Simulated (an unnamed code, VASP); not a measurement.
# One calculation of Na, two programs

```
Na
1.0
    -2.11750    2.11750    2.01162
     2.11750   -2.11750    2.01162
     2.11750    2.11750   -2.01162
Na
1
Direct
  0.00000 0.00000 0.00000
```

Change from the starting cell: strain +0.000 along x and y, -0.050 along z, atoms carried along.

Alike in both runs: task single point; functional PBEsol; k mesh 16 × 16 × 16; occupations gaussian, width 0.15 eV; no spin polarisation.

|  | VASP | unnamed code |
| --- | --- | --- |
| version | VASP 6.6.1 | unnamed code |
| potentials or method | VASP PAW PBE potentials, release 64 (Na_pv) | scalar-relativistic, plane waves, PAW |
| plane-wave cutoff (eV) | 520 | 420 |
| valence electrons in the cell | 7 | 9 |

```csv
,VASP,unnamed code,unnamed code less VASP
gap on the k mesh at the Fermi level (eV),none,none,-
pressure (GPa),0.0,0.0,0.00
"traceless stress, the component that is largest in VASP (GPa)",0.08,0.08,0.000
```

VASP's potentials were made for PBE, not for PBEsol. A gap of «none» marks a metal or a gap that the smearing closes. VASP's potentials hold 7 valence electrons a cell and the unnamed code's 9, so a difference there can come from the potentials and not from the codes.
